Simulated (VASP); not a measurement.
# Rh (P-1) in VASP: single point with PBEsol

Aim: the single point of Rh with PBEsol.

Program: VASP 6.6.1. These are calculated values, not measurements. Logs are shortened: lines on timing, memory, paths and dates and some standing lists are left out, and cuts for length are marked.

## Step 1: The cell of the first run

The typed cell holds 2 atoms: a = 2.689 Å, b = 2.689 Å, c = 4.329 Å, α = 90.00°, β = 90.00°, γ = 120.00°.

## Step 2: Single point, PBEsol (atom 1 (Rh) moved by (-0.300, -0.300) A along x and z)

File INCAR:

```
ALGO = Fast
EDIFF = 1E-7
ENCUT = 520
GGA = PS
ISIF = 2
ISMEAR = 0
KPAR = 4
LASPH = True
LCHARG = False
LREAL = False
LWAVE = False
NBANDS = 22
NELM = 100
PREC = Accurate
SIGMA = 0.15
```

File KPOINTS:

```
k-points
0
Gamma
  24 24 14
```

File POSCAR:

```
Rh
1.0
    2.6887360848      0.0000000000      0.0000000000
   -1.3443680424      2.3285137535      0.0000000000
    0.0000000000      0.0000000000      4.3290202437
Rh
2
Direct
    0.5550900781      0.3333333333      0.6807002548
    0.3333333333      0.6666666667      0.2500000000
```

Potentials or basis: VASP PAW PBE potentials, release 64 (Rh_pv).

On the command line:

```console
$ cat potpaw_PBE.64/Rh_pv/POTCAR > POTCAR
$ mpirun -np 4 vasp_std > vasp.out
```

OUTCAR:

```text
EDIFF = 1E-7
   ENCUT = 520
   GGA = PS
   ISIF = 2
   ISMEAR = 0
   LASPH = True
   LREAL = False
   NELM = 100
   PREC = Accurate

 ion  position               nearest neighbor table
   1  0.555  0.333  0.681-   2 2.27   2 2.44   2 2.60   2 2.79   2 2.93   2 3.06
   2  0.333  0.667  0.250-   1 2.27   1 2.44   1 2.60   1 2.79   1 2.93   1 3.06

  LATTYP: Found a hexagonal cell.
 ALAT       =     2.6887360848
 C/A-ratio  =     1.6100577026

  Lattice vectors:

 A1 = (   2.6887360848,   0.0000000000,   0.0000000000)
 A2 = (  -1.3443680424,   2.3285137535,   0.0000000000)
 A3 = (   0.0000000000,   0.0000000000,   4.3290202437)

Analysis of symmetry for initial positions (statically):
=====================================================================
 Subroutine PRICEL returns:
 Original cell was already a primitive cell.

 Routine SETGRP: Setting up the symmetry group for a
 hexagonal supercell.

 Subroutine GETGRP returns: Found  2 space group operations
 (whereof  1 operations were pure point group operations)
 out of a pool of 24 trial point group operations.

The static configuration has the point symmetry C_1 .
 The point group associated with its full space group is S_2 .

Analysis of symmetry for dynamics (positions and initial velocities):
=====================================================================
 Subroutine PRICEL returns:
 Original cell was already a primitive cell.

 Routine SETGRP: Setting up the symmetry group for a
 hexagonal supercell.

 Subroutine GETGRP returns: Found  2 space group operations
 (whereof  1 operations were pure point group operations)
 out of a pool of 24 trial point group operations.

The dynamic configuration has the point symmetry C_1 .
 The point group associated with its full space group is S_2 .

 Subroutine INISYM returns: Found  2 space group operations
 (whereof  1 operations are pure point group operations),
 and found     1 'primitive' translations

----------------------------------------------------------------------------------------

                                     Primitive cell

  volume of cell :      27.1030

  direct lattice vectors                    reciprocal lattice vectors
     2.688736085  0.000000000  0.000000000     0.371921962  0.214729245  0.000000000
    -1.344368042  2.328513753  0.000000000     0.000000000  0.429458490  0.000000000
     0.000000000  0.000000000  4.329020244     0.000000000  0.000000000  0.230999151

  length of vectors
     2.688736085  2.688736085  4.329020244     0.429458490  0.429458490  0.230999151

  position of ions in fractional coordinates (direct lattice)
     0.555090078  0.333333333  0.680700255
     0.333333333  0.666666667  0.250000000

  ion indices of the primitive-cell ions
   primitive index   ion index
                 1           1
                 2           2

----------------------------------------------------------------------------------------

 KPOINTS: k-points

Automatic generation of k-mesh.
 Grid dimensions read from file:
 generate k-points for:   24   24   14

 Generating k-lattice:

  Cartesian coordinates                     Fractional coordinates (reciprocal lattice)
     0.015496748  0.008947052  0.000000000     0.041666667  0.000000000  0.000000000
     0.000000000  0.017894104  0.000000000     0.000000000  0.041666667  0.000000000
     0.000000000  0.000000000  0.016499939     0.000000000  0.000000000  0.071428571

  Length of vectors
     0.017894104  0.017894104  0.016499939

  Shift w.r.t. Gamma in fractional coordinates (k-lattice)
     0.000000000  0.000000000  0.000000000

 Subroutine IBZKPT returns following result:
 ===========================================

 Found   4036 irreducible k-points:

 Following reciprocal coordinates:
            Coordinates               Weight
  0.000000  0.000000  0.000000      1.000000
  0.041667  0.000000  0.000000      2.000000
  0.000000  0.041667  0.000000      2.000000
 -0.041667  0.041667  0.000000      2.000000
  0.083333  0.000000  0.000000      2.000000
  0.000000  0.083333  0.000000      2.000000
[... 16 lines left out ...]
  0.333333  0.000000  0.000000      2.000000
  0.000000  0.333333  0.000000      2.000000
 [... further k-points ...]
   k-points           NKPTS =   4036   k-points in BZ     NKDIM =   4036   number of bands    NBANDS=     22
   number of dos      NEDOS =    301   number of ions     NIONS =      2
   total plane-waves  NPLWV =  12800
   dimension x,y,z NGX =    20 NGY =   20 NGZ =   32
   dimension x,y,z NGXF=    40 NGYF=   40 NGZF=   64
   ions per type =               2
   NGX,Y,Z   is equivalent  to a cutoff of  12.37, 12.37, 12.29 a.u.
   NGXF,Y,Z  is equivalent  to a cutoff of  24.73, 24.73, 24.58 a.u.
 SYSTEM =  unknown system
   PREC   = accura    normal or accurate (medium, high low for compatibility)
   ISTART =      0    job   : 0-new  1-cont  2-samecut
   ICHARG =      2    charge: 1-file 2-atom 10-const
   ISPIN  =      1    spin polarized calculation?
   LNONCOLLINEAR =      F non collinear calculations
   LSORBIT =      F    spin-orbit coupling
   LASPH  =      T    aspherical Exc in radial PAW
   ENCUT  =  520.0 eV  38.22 Ry    6.18 a.u.   5.00  5.00  8.05*2*pi/ulx,y,z
   NELM   =    100;   NELMIN=  2; NELMDL= -5     # of ELM steps
   EDIFF  = 0.1E-06   stopping-criterion for ELM
   LREAL  =      F    real-space projection
   EDIFFG = 0.1E-05   stopping-criterion for IOM
   NSW    =      0    number of steps for IOM
   IBRION =     -1    ionic relax: 0-MD 1-quasi-New 2-CG
   NFREE  =      0    steps in history (QN), initial steepest desc. (CG)
   ISIF   =      2    stress and relaxation
   ISYM   =      2    0-nonsym 1-usesym 2-fastsym
   POTIM  = 0.5000    time-step for ionic-motion
   TEBEG  =    0.0;   TEEND  =   0.0 temperature during run
   PSTRESS=    0.0 pullay stress
   NELECT =      30.0000    total number of electrons
   NUPDOWN=      -1.0000    fix difference up-down
   EMIN   =  10.00;   EMAX   =-10.00  energy-range for DOS
   EFERMI =   0.00;   METHOD = LEGACY
   ISMEAR =     0;   SIGMA  =   0.15  broadening in eV -4-tet -1-fermi 0-gaus
   EFERMI_NEDOS =   21; number of points for ismear=-14 and -15
   IALGO  =     68    algorithm
   IMIX   =      4    mixing-type and parameters
     AMIX     =   0.40;   BMIX     =  1.00
     AMIX_MAG =   1.60;   BMIX_MAG =  1.00
  volume/ion in A,a.u.               =      13.55        91.45
  Fermi-wavevector in a.u.,A,eV,Ry     =   1.693466  3.200186 39.019139  2.867826
  Thomas-Fermi vector in A             =   2.774866
   LORBIT       =      0    0 simple, 1 ext, 2 COOP (PROOUT), +10 PAW based schemes
   GGA     = PS    functional components
   LHFCALC =     F    Hartree Fock is set to
   AEXX    =    0.0000 exact exchange contribution
   IVDW    =     0    specifies the selected vdW correction
   LEPSILON=     F    determine dielectric tensor
   LRPA    =     F    only Hartree local field effects (RPA)
 non-spin polarized calculation
 RMM-DIIS sequential band-by-band and
 Gauss-broadening in eV      SIGMA  =   0.15
  energy-cutoff  :      520.00
  volume of cell :       27.10
 maximum number of plane-waves:       756
   NGX =  9   NGY =  9   NGZ = 17

 number of electron      29.9999999 magnetization

 Free energy of the ion-electron system (eV)
  ---------------------------------------------------
  ext. energy  EPLUGINS =         0.00000000
  ---------------------------------------------------
  free energy    TOTEN  =       -15.35612045 eV

  energy without entropy =      -15.32002433  energy(sigma->0) =      -15.33807239

 E-fermi :  12.2101     XC(G=0): -14.2435

 val. band max:       12.2097832353   @ k =   0.1250  -0.2917   0.0714
 cond. band min:      12.2101696013   @ k =  -0.0833  -0.3333  -0.2857
 fundamental gap:      0.0003863660
 Fermi energy:        12.2101493310

 k-point     1 :       0.0000    0.0000    0.0000
  band No.  band energies     occupation
      1     -35.4611      2.00000
      2     -34.5834      2.00000
      3     -34.3205      2.00000
      4     -34.3016      2.00000
      5     -34.2901      2.00000
      6     -34.2413      2.00000
[... 14 lines left out ...]
     21      30.2072      0.00000
     22      31.6226      0.00000

 k-point     2 :       0.0417    0.0000    0.0000
  band No.  band energies     occupation
      1     -35.4585      2.00000
      2     -34.5863      2.00000
      3     -34.3440      2.00000
      4     -34.3039      2.00000
      5     -34.2844      2.00000
      6     -34.2431      2.00000
[... 14 lines left out ...]
     21      30.2087      0.00000
     22      31.6284      0.00000

 k-point     3 :       0.0000    0.0417    0.0000
  band No.  band energies     occupation
      1     -35.4577      2.00000
      2     -34.5931      2.00000
      3     -34.3319      2.00000
      4     -34.3089      2.00000
      5     -34.2863      2.00000
      6     -34.2425      2.00000
[... 14 lines left out ...]
     21      30.2764      0.00000
     22      31.6146      0.00000

 k-point     4 :      -0.0417    0.0417    0.0000
  band No.  band energies     occupation
      1     -35.4575      2.00000
      2     -34.5955      2.00000
      3     -34.3335      2.00000
      4     -34.2951      2.00000
      5     -34.2939      2.00000
      6     -34.2450      2.00000
[... 14 lines left out ...]
     21      30.3031      0.00000
     22      31.5953      0.00000

 k-point     5 :       0.0833    0.0000    0.0000
  band No.  band energies     occupation
      1     -35.4506      2.00000
      2     -34.5946      2.00000
      3     -34.3909      2.00000
      4     -34.3193      2.00000
      5     -34.2837      2.00000
      6     -34.2456      2.00000
[... 14 lines left out ...]
     21      30.1330      0.00000
     22      31.6375      0.00000

 k-point     6 :       0.0000    0.0833    0.0000
  band No.  band energies     occupation
      1     -35.4478      2.00000
      2     -34.6216      2.00000
      3     -34.3563      2.00000
      4     -34.3311      2.00000
      5     -34.2840      2.00000
      6     -34.2449      2.00000
[... 14 lines left out ...]
     21      30.4500      0.00000
     22      31.5290      0.00000

 k-point     7 :      -0.0833    0.0833    0.0000
  band No.  band energies     occupation
      1     -35.4469      2.00000
      2     -34.6296      2.00000
      3     -34.3573      2.00000
      4     -34.3134      2.00000
      5     -34.2882      2.00000
      6     -34.2507      2.00000
[... 324 lines left out ...]
      6     -34.2770      2.00000
[... 14 lines left out ...]
     21      28.3814      0.00000
     22      29.4997      0.00000

 k-point    21 :       0.0000    0.2917    0.0000
  band No.  band energies     occupation
      1     -35.3524      2.00000
      2     -34.9383      2.00000
      3     -34.5827      2.00000
      4     -34.4937      2.00000
      5     -34.3524      2.00000
      6     -34.2875      2.00000
[... 14 lines left out ...]
     21      28.7021      0.00000
     22      29.4747      0.00000

 k-point    22 :      -0.2917    0.2917    0.0000
  band No.  band energies     occupation
      1     -35.3624      2.00000
      2     -34.9309      2.00000
      3     -34.5775      2.00000
      4     -34.5099      2.00000
      5     -34.3294      2.00000
      6     -34.3014      2.00000
[... 14 lines left out ...]
     21      28.3933      0.00000
     22      28.7677      0.00000

 k-point    23 :       0.3333    0.0000    0.0000
  band No.  band energies     occupation
      1     -35.3559      2.00000
      2     -34.8726      2.00000
      3     -34.6858      2.00000
      4     -34.5823      2.00000
      5     -34.3650      2.00000
      6     -34.2881      2.00000
[... 14 lines left out ...]
     21      27.4841      0.00000
     22      28.8169      0.00000

 k-point    24 :       0.0000    0.3333    0.0000
  band No.  band energies     occupation
      1     -35.3401      2.00000
      2     -35.0059      2.00000
      3     -34.6183      2.00000
      4     -34.5160      2.00000
      5     -34.3758      2.00000
      6     -34.3027      2.00000
[... 14 lines left out ...]
     21      27.9074      0.00000
     22      28.7392      0.00000

 [... further k-points ...]

------------------------ aborting loop because EDIFF is reached ----------------------------------------

  FORCE on cell =-STRESS in cart. coord.  units (eV):
  Direction    XX          YY          ZZ          XY          YZ          ZX
  --------------------------------------------------------------------------------------
  -------------------------------------------------------------------------------------
  Total        2.5757085      2.1113553      5.6106131     -1.4291661     -0.7157343      2.6592993
  in kB      152.2617090    124.8117018    331.6685606    -84.4844315    -42.3102701    157.2031362
  external PRESSURE =     202.9139905 kB  Pullay stress =       0.0000000 kB

 VOLUME and BASIS-vectors are now :
 -----------------------------------------------------------------------------
  energy-cutoff  :      520.00
  volume of cell :       27.10
      direct lattice vectors                 reciprocal lattice vectors
     2.688736085  0.000000000  0.000000000     0.371921962  0.214729245  0.000000000
    -1.344368042  2.328513753  0.000000000     0.000000000  0.429458490  0.000000000
     0.000000000  0.000000000  4.329020244     0.000000000  0.000000000  0.230999151

 POSITION                                       TOTAL-FORCE (eV/Angst)
 -----------------------------------------------------------------------------------
      1.04437      0.77617      2.94677         1.837454     -0.344138      4.715921
     -0.00000      1.55234      1.08226        -1.837454      0.344138     -4.715921
 -----------------------------------------------------------------------------------
    total drift:                               -0.000008      0.000035      0.000015

  FREE ENERGIE OF THE ION-ELECTRON SYSTEM (eV)
  ---------------------------------------------------
  free  energy   TOTEN  =       -15.3561204508 eV

  energy  without entropy=      -15.3200243309  energy(sigma->0) =      -15.33807239
```

Run time: 13 min. Hardware: 4 MPI ranks of Oxide Virtual Turin-like, shared host; peak memory 1.7 GiB.

What came out:

* Free energy: -15.3561 eV
* Pressure: 20.3 GPa
* Largest force: 5.073 eV/Å
* Band gap on the k mesh: zero (bands 15 and 16 overlap by 2.01 eV)

Forces in eV/Å, atoms in the order of the input:
```
Rh   1.837 -0.344  4.716
Rh  -1.837  0.344 -4.716
```

Caveat: the cell differs from its parent crystal (atom 1 (Rh) moved by (-0.300, -0.300) A along x and z); the stress differs along the axes, from 12 to 33 GPa; the PAW data sets were made with another functional, which shifts forces and pressure a little.
